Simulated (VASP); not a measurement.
# W in VASP: single point with PBE

Aim: the single point of W with PBE.

Everything below comes from runs of VASP 6.6.1. Logs are shortened: lines on timing, memory, paths and dates and some standing lists are left out, and cuts for length are marked.

### Step 1. The cell of the first run

The cell holds a slab with vacuum, 4 atoms: a = 2.874 Å, b = 2.874 Å, c = 28.324 Å, α = 90.00°, β = 90.00°, γ = 109.47°.

### Step 2. Single point, PBE

INCAR reads:

```
PREC     = Accurate       # precision mode
ENCUT    = 400            # plane-wave cutoff, eV
EDIFF    = 1E-6           # SCF threshold, eV
ISMEAR   = 1              # smearing method
SIGMA    = 0.1            # smearing width, eV
LREAL    = False          # projectors in reciprocal space
LASPH    = True           # aspherical terms in the spheres
NELM     = 120            # most SCF steps
ALGO     = Normal         # electronic algorithm
ISIF     = 2              # what is computed and relaxed
LWAVE    = False          # write WAVECAR
LCHARG   = False          # write CHGCAR
LDIPOL   = True         
IDIPOL   = 3            
DIPOL    = 0.5 0.5 0.649
GGA      = PE             # functional
NBANDS   = 36             # bands
GGA_COMPAT= False        
NELMDL   = -8
```

KPOINTS reads:

```
regular mesh
0
Gamma
  18 18 1
```

POSCAR reads:

```
W
1.0
    2.8742890860      0.0000000043      0.0000000000
   -0.9580963242      2.7099057518      0.0000000000
    0.0000000000      0.0000000000     28.3243460354
W
4
Direct
    0.9968025203      0.0031974797      0.5347778517
    0.4960090561      0.5039909439      0.6106766803
    0.9962247476      0.0037752524      0.6877852208
    0.4959197744      0.5040802256      0.7607947133
```

Potentials or basis: VASP PAW PBE potentials, release 64 (W_sv).

Started as:

```
$ cat potpaw_PBE.64/W_sv/POTCAR > POTCAR
$ mpirun -np 1 vasp_std > vasp.out
```

OUTCAR:

```text
PREC = Accurate
   ENCUT = 400
   EDIFF = 1E-6
   ISMEAR = 1
   LREAL = False
   LASPH = True
   NELM = 120
   ISIF = 2
   GGA = PE
   NELMDL = -8

 ion  position               nearest neighbor table
   1  0.997  0.003  0.535-   2 2.72   2 2.72   2 3.18   2 3.19
   2  0.496  0.504  0.611-   1 2.72   1 2.72   3 2.74   3 2.74   1 3.18   1 3.19   3 3.21   3 3.21

   3  0.996  0.004  0.688-   4 2.65   4 2.65   2 2.74   2 2.74   4 3.13   4 3.13   2 3.21   2 3.21

   4  0.496  0.504  0.761-   3 2.65   3 2.65   3 3.13   3 3.13

  LATTYP: Found a base centered orthorhombic cell.
 ALAT       =     3.3189431913
 B/A-ratio  =     1.4142135392
 C/A-ratio  =     8.5341460828

  Lattice vectors:

 A1 = (   2.8742890860,   0.0000000043,   0.0000000000)
 A2 = (  -0.9580963242,   2.7099057518,   0.0000000000)
 A3 = (   0.0000000000,   0.0000000000,  28.3243460354)

Analysis of symmetry for initial positions (statically):
=====================================================================
 Subroutine PRICEL returns:
 Original cell was already a primitive cell.

 Routine SETGRP: Setting up the symmetry group for a
 base centered orthorhombic supercell.

 Subroutine GETGRP returns: Found  2 space group operations
 (whereof  2 operations were pure point group operations)
 out of a pool of  8 trial point group operations.

The static configuration has the point symmetry C_1h.

Analysis of symmetry for dynamics (positions and initial velocities):
=====================================================================
 Subroutine PRICEL returns:
 Original cell was already a primitive cell.

 Routine SETGRP: Setting up the symmetry group for a
 base centered orthorhombic supercell.

 Subroutine GETGRP returns: Found  2 space group operations
 (whereof  2 operations were pure point group operations)
 out of a pool of  8 trial point group operations.

The dynamic configuration has the point symmetry C_1h.

 Subroutine INISYM returns: Found  2 space group operations
 (whereof  2 operations are pure point group operations),
 and found     1 'primitive' translations

----------------------------------------------------------------------------------------

                                     Primitive cell

  volume of cell :     220.6198

  direct lattice vectors                    reciprocal lattice vectors
     2.874289086  0.000000004  0.000000000     0.347912117  0.123005503  0.000000000
[... 90 lines left out ...]
   EDIFF  = 0.1E-05   stopping-criterion for ELM
   LREAL  =      F    real-space projection
[... 7 lines left out ...]
   TEBEG  =    0.0;   TEEND  =   0.0 temperature during run
   PSTRESS=    0.0 pullay stress
   NELECT =      56.0000    total number of electrons
   NUPDOWN=      -1.0000    fix difference up-down
   EMIN   =  10.00;   EMAX   =-10.00  energy-range for DOS
   EFERMI =   0.00;   METHOD = LEGACY
   ISMEAR =     1;   SIGMA  =   0.10  broadening in eV -4-tet -1-fermi 0-gaus
   EFERMI_NEDOS =   21; number of points for ismear=-14 and -15
   IALGO  =     38    algorithm
   IMIX   =      4    mixing-type and parameters
     AMIX     =   0.40;   BMIX     =  1.00
     AMIX_MAG =   1.60;   BMIX_MAG =  1.00
  volume/ion in A,a.u.               =      55.15       372.20
  Fermi-wavevector in a.u.,A,eV,Ry     =   1.036548  1.958791 14.618526  1.074431
  Thomas-Fermi vector in A             =   2.170944
   LORBIT       =      0    0 simple, 1 ext, 2 COOP (PROOUT), +10 PAW based schemes
   GGA     = PE    functional components
   LHFCALC =     F    Hartree Fock is set to
   AEXX    =    0.0000 exact exchange contribution
   IVDW    =     0    specifies the selected vdW correction
   LEPSILON=     F    determine dielectric tensor
   LRPA    =     F    only Hartree local field effects (RPA)
 non-spin polarized calculation
 Methfessel and Paxton  Order N= 1 SIGMA  =   0.10
  energy-cutoff  :      400.00
  volume of cell :      220.62
 maximum number of plane-waves:      4047
   NGX =  9   NGY =  9   NGZ = 93

 dipolmoment           0.000000      0.000000      0.107021 electrons x Angstroem

 number of electron      56.0000003 magnetization

 dipolmoment           0.000000      0.000000     -0.003586 electrons x Angstroem

 Free energy of the ion-electron system (eV)
  ---------------------------------------------------
  ext. energy  EPLUGINS =         0.00000000
  ---------------------------------------------------
  free energy    TOTEN  =       -48.24422605 eV

  energy without entropy =      -48.24373467  energy(sigma->0) =      -48.24406226

 E-fermi :   0.0434     XC(G=0):  -4.8358

 val. band max:        0.0248678458   @ k =   0.3333   0.1667   0.0000
 cond. band min:       0.0439129826   @ k =   0.1111   0.1111   0.0000
 fundamental gap:      0.0190451368
 Fermi energy:         0.0434234905

 k-point     1 :       0.0000    0.0000    0.0000
  band No.  band energies     occupation
      1     -74.2475      2.00000
      2     -74.1820      2.00000
      3     -74.1036      2.00000
      4     -74.0460      2.00000
      5     -38.9148      2.00000
      6     -38.6438      2.00000
[... 925 lines left out ...]
     35       2.0860      0.00000
     36       2.1709      0.00000

 [... further k-points ...]

------------------------ aborting loop because EDIFF is reached ----------------------------------------

 vacuum level on the upper side and lower side of the slab       (xc-potential included)        -0.047         0.035

  FORCE on cell =-STRESS in cart. coord.  units (eV):
  Direction    XX          YY          ZZ          XY          YZ          ZX
  --------------------------------------------------------------------------------------
  -------------------------------------------------------------------------------------
  Total      -10.9412954    -11.7587430     -0.9234593     -1.1560456     -0.0176818      0.0250059
  in kB      -79.4574826    -85.3939214     -6.7063127     -8.3953926     -0.1284081      0.1815969
  external PRESSURE =     -57.1859055 kB  Pullay stress =       0.0000000 kB

 VOLUME and BASIS-vectors are now :
 -----------------------------------------------------------------------------
  energy-cutoff  :      400.00
  volume of cell :      220.62
      direct lattice vectors                 reciprocal lattice vectors
     2.874289086  0.000000004  0.000000000     0.347912117  0.123005503  0.000000000
    -0.958096324  2.709905752  0.000000000    -0.000000001  0.369016523  0.000000000
     0.000000000  0.000000000 28.324346035     0.000000000  0.000000000  0.035305316

 POSITION                                       TOTAL-FORCE (eV/Angst)
 -----------------------------------------------------------------------------------
      2.86204      0.00866     15.14723        -0.010632      0.007518      0.621501
      0.94280      1.36577     17.29702         0.015240     -0.010777     -0.784781
      2.85982      0.01023     19.48107        -0.010077      0.007125      0.111779
      0.94246      1.36601     21.54901         0.005468     -0.003866      0.051501
 -----------------------------------------------------------------------------------
    total drift:                                0.000697     -0.000493      0.000335

  FREE ENERGIE OF THE ION-ELECTRON SYSTEM (eV)
  ---------------------------------------------------
  free  energy   TOTEN  =       -48.2442260516 eV

  energy  without entropy=      -48.2437346681  energy(sigma->0) =      -48.24406226

 vacuum level on the upper side and lower side of the slab         4.685         4.768
```

OSZICAR:

```text
N       E                     dE             d eps       ncg     rms          rms(c)
DAV:   1     0.557765550951E+03    0.55777E+03   -0.32311E+04  8232   0.119E+03
DAV:   2    -0.291284225011E+02   -0.58689E+03   -0.57825E+03  7704   0.405E+02
DAV:   3    -0.505488719371E+02   -0.21420E+02   -0.20796E+02  7900   0.818E+01
[... 21 lines left out ...]
DAV:  25    -0.482442005390E+02   -0.23496E-04   -0.16629E-06  4968   0.762E-03    0.383E-03
DAV:  26    -0.482442120012E+02   -0.11462E-04   -0.66705E-07  4500   0.852E-03    0.145E-03
DAV:  27    -0.482442219331E+02   -0.99319E-05   -0.77524E-07  4828   0.719E-03    0.184E-03
DAV:  28    -0.482442253565E+02   -0.34234E-05   -0.16638E-07  4092   0.243E-03    0.132E-03
DAV:  29    -0.482442260516E+02   -0.69510E-06   -0.39926E-08  3744   0.179E-03
   1 F= -.48244226E+02 E0= -.48244062E+02  d E =-.491383E-03
```

stdout:

```text
POSCAR found type information on POSCAR W
 POSCAR found :  1 types and       4 ions
 scaLAPACK will be used
 LDA part: xc-table for (Slater+PW92), standard interpolation
 POSCAR, INCAR and KPOINTS ok, starting setup
 FFT: planning ... GRIDC
 FFT: planning ... GRID_SOFT
 FFT: planning ... GRID
 WAVECAR not read
 entering main loop
```

Wall time 16 min (1 thread of Oxide Virtual Turin-like, shared host); peak memory 0.44 GiB.

What came out:

- Free energy: -48.2442 eV
- Largest force: 0.785 eV/Å
- Band gap on the k mesh: zero (bands 28 and 29 overlap by 1.67 eV)

Forces on the atoms (eV/Å):
```
W   -0.011  0.008  0.622
W    0.015 -0.011 -0.785
W   -0.010  0.007  0.112
W    0.005 -0.004  0.052
```

Caveat: spin-orbit coupling is left out, which moves the levels of the heavy elements.
